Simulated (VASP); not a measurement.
# Cd (P6_3/mmc) in VASP: a series of runs, part 2 of 2

VASP 6.6.1. The steps go on from the part before.

### Step 3. Single point, PBE

Input file INCAR:

```
SYSTEM = Cd
ALGO = Normal
EDIFF = 1E-6
ENCUT = 520
GGA = PE
ISIF = 2
ISMEAR = 0
LASPH = .TRUE.
LCHARG = .FALSE.
LREAL = .FALSE.
LWAVE = .FALSE.
NBANDS = 19
NELM = 60
PREC = Accurate
SIGMA = 1.0
```

Input file KPOINTS:

```
k-points
0
G
  12 12 6
  0 0 0
```

Input file POSCAR:

```
Cd
1.0
    3.0007103730      0.0000000000      0.0000000000
   -1.5003551865      2.5986914124      0.0000000000
    0.0000000000      0.0000000000      5.9261569577
Cd
2
Direct
    0.3333333333      0.6666666667      0.2500000000
    0.6666666667      0.3333333333      0.7500000000
```

Potentials or basis: VASP PAW PBE potentials, release 64 (Cd).

Started as:

```sh
> cat potpaw_PBE.64/Cd/POTCAR > POTCAR
> mpirun -np 1 vasp_std > vasp.out
```

OUTCAR:

```text
SYSTEM = Cd
   EDIFF = 1E-6
   ENCUT = 520
   GGA = PE
   ISIF = 2
   ISMEAR = 0
   LASPH = .TRUE.
   LREAL = .FALSE.
   NELM = 60
   PREC = Accurate

 ion  position               nearest neighbor table
   1  0.333  0.667  0.250-   2 3.43   2 3.43   2 3.43   2 3.43   2 3.43   2 3.43
   2  0.667  0.333  0.750-   1 3.43   1 3.43   1 3.43   1 3.43   1 3.43   1 3.43

  LATTYP: Found a hexagonal cell.
 ALAT       =     3.0007103730
 C/A-ratio  =     1.9749180098

  Lattice vectors:

 A1 = (   3.0007103730,   0.0000000000,   0.0000000000)
 A2 = (  -1.5003551865,   2.5986914124,   0.0000000000)
 A3 = (   0.0000000000,   0.0000000000,   5.9261569577)

Analysis of symmetry for initial positions (statically):
=====================================================================
 Subroutine PRICEL returns:
 Original cell was already a primitive cell.

 Routine SETGRP: Setting up the symmetry group for a
 hexagonal supercell.

 Subroutine GETGRP returns: Found 24 space group operations
 (whereof 12 operations were pure point group operations)
 out of a pool of 24 trial point group operations.

The static configuration has the point symmetry D_3d.
 The point group associated with its full space group is D_6h.

Analysis of symmetry for dynamics (positions and initial velocities):
=====================================================================
 Subroutine PRICEL returns:
 Original cell was already a primitive cell.

 Routine SETGRP: Setting up the symmetry group for a
 hexagonal supercell.

 Subroutine GETGRP returns: Found 24 space group operations
 (whereof 12 operations were pure point group operations)
 out of a pool of 24 trial point group operations.

The dynamic configuration has the point symmetry D_3d.
 The point group associated with its full space group is D_6h.

 Subroutine INISYM returns: Found 24 space group operations
 (whereof 12 operations are pure point group operations),
 and found     1 'primitive' translations

[... 111 lines left out ...]
   IALGO  =     38    algorithm
   IMIX   =      4    mixing-type and parameters
     AMIX     =   0.40;   BMIX     =  1.00
     AMIX_MAG =   1.60;   BMIX_MAG =  1.00
  volume/ion in A,a.u.               =      23.11       155.93
  Fermi-wavevector in a.u.,A,eV,Ry     =   1.315915  2.486719 23.560298  1.731633
  Thomas-Fermi vector in A             =   2.446064
   LORBIT       =      0    0 simple, 1 ext, 2 COOP (PROOUT), +10 PAW based schemes
   GGA     = PE    functional components
   LHFCALC =     F    Hartree Fock is set to
   AEXX    =    0.0000 exact exchange contribution
   IVDW    =     0    specifies the selected vdW correction
   LEPSILON=     F    determine dielectric tensor
   LRPA    =     F    only Hartree local field effects (RPA)
 non-spin polarized calculation
 Gauss-broadening in eV      SIGMA  =   1.00
  energy-cutoff  :      520.00
  volume of cell :       46.21
 maximum number of plane-waves:      1271
 NGX is ok and might be reduce to    24

 number of electron      24.0000002 magnetization

 Free energy of the ion-electron system (eV)
  ---------------------------------------------------
  ext. energy  EPLUGINS =         0.00000000
  ---------------------------------------------------
  free energy    TOTEN  =        -1.64546809 eV

  energy without entropy =       -1.32020045  energy(sigma->0) =       -1.48283427

 E-fermi :   2.4747     XC(G=0): -10.6618

 val. band max:        2.4469306581   @ k =   0.1667   0.0833   0.1667
 cond. band min:       2.5871962224   @ k =   0.5000   0.0000   0.5000
 fundamental gap:      0.1402655643
 Fermi energy:         2.4747313711

 k-point     1 :       0.0000    0.0000    0.0000
  band No.  band energies     occupation
      1      -7.1860      2.00000
      2      -7.0119      2.00000
      3      -6.6272      2.00000
      4      -6.6272      2.00000
      5      -6.5933      2.00000
      6      -6.5933      2.00000
[... 505 lines left out ...]
      6      -6.2579      2.00000
[... 11 lines left out ...]
     18      14.0254      0.00000
     19      15.3929      0.00000

 [... further k-points ...]

------------------------ aborting loop because EDIFF is reached ----------------------------------------

  FORCE on cell =-STRESS in cart. coord.  units (eV):
  Direction    XX          YY          ZZ          XY          YZ          ZX
  --------------------------------------------------------------------------------------
  -------------------------------------------------------------------------------------
  Total        0.5099335      0.5099335     -0.0101218      0.0000000      0.0000000      0.0000000
  in kB       17.6795910     17.6795910     -0.3509269      0.0000000      0.0000000      0.0000000
  external PRESSURE =      11.6694183 kB  Pullay stress =       0.0000000 kB

 VOLUME and BASIS-vectors are now :
 -----------------------------------------------------------------------------
  energy-cutoff  :      520.00
  volume of cell :       46.21
      direct lattice vectors                 reciprocal lattice vectors
     3.000710373  0.000000000  0.000000000     0.333254422  0.192404530  0.000000000
    -1.500355186  2.598691412  0.000000000     0.000000000  0.384809060  0.000000000
     0.000000000  0.000000000  5.926156958     0.000000000  0.000000000  0.168743421

 POSITION                                       TOTAL-FORCE (eV/Angst)
 -----------------------------------------------------------------------------------
     -0.00000      1.73246      1.48154         0.000000      0.000000      0.000000
      1.50036      0.86623      4.44462        -0.000000      0.000000      0.000000
 -----------------------------------------------------------------------------------
    total drift:                               -0.000000      0.000000     -0.000000

  FREE ENERGIE OF THE ION-ELECTRON SYSTEM (eV)
  ---------------------------------------------------
  free  energy   TOTEN  =        -1.6454680886 eV

  energy  without entropy=       -1.3202004475  energy(sigma->0) =       -1.48283427
```

Wall time 41 s (1 thread of Intel Xeon Platinum 8259CL at 2.50GHz (Skylake/Cascade Lake), shared host); peak memory 0.2 GiB.

What came out:

```
Free energy            : -1.6455 eV
Pressure               : 1.2 GPa
Band gap on the k mesh : zero (bands 12 and 13 overlap by 4.11 eV)
```

Caveat: so wide a smearing shifts energies and pressures.

The gap in the log of VASP goes by the Fermi energy; the results here count the filled bands.